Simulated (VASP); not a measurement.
Wanted: the native input for a VASP 6.6.1 run.

```
Task                   : single point
Functional             : PBE
Potentials or basis    : VASP PAW PBE potentials, release 64 (Te, W_sv)
Cutoff                 : 500 eV
k mesh                 : 6 × 6 × 6
Occupations            : gaussian, width 0.1 eV
Spin                   : no spin polarisation
Dipole correction      : no
Further INCAR settings : ALGO = Normal; EDIFF = 1e-06; NBANDS = 24
```

The structure of Te3W lies in POSCAR:

```
Te3W
1.0
   -2.5294204488      2.5294204488      3.5849890229
    2.5294204488     -2.5294204488      3.5849890229
    2.5294204488      2.5294204488     -3.5849890229
Te W
3 1
Direct
    0.5000000000      0.5000000000      0.0000000000
    0.2500000000      0.7500000000      0.5000000000
    0.7500000000      0.2500000000      0.5000000000
    0.0000000000      0.0000000000      0.0000000000
```

One way to write it, as run:

INCAR

```
PREC = Accurate
ENCUT = 500
EDIFF = 1E-6
ISMEAR = 0
SIGMA = 0.1
LREAL = False
LASPH = True
NELM = 120
ALGO = Normal
ISIF = 2
LWAVE = False
LCHARG = True
GGA = PE
LELF = True
LVHAR = True
NBANDS = 24
GGA_COMPAT = False
```

KPOINTS

```
Automatic mesh
0
Gamma
  6 6 6
```

Potentials or basis: VASP PAW PBE potentials, release 64 (Te, W_sv).

The run is started by

```console
$ cat potpaw_PBE.64/Te/POTCAR potpaw_PBE.64/W_sv/POTCAR > POTCAR
$ mpirun -np 1 vasp_std > vasp.out
```

It gave:

The pressure is -0.1 GPa and the band gap on the k mesh is zero (bands 16 and 17 overlap by 1.49 eV).

Caveat: spin-orbit coupling is left out, which moves the levels of the heavy elements.

It took 31 s on 1 thread of Intel(R) Xeon(R) 6975P-C (Granite Rapids), with other jobs on the host, peak memory 0.26 GiB.
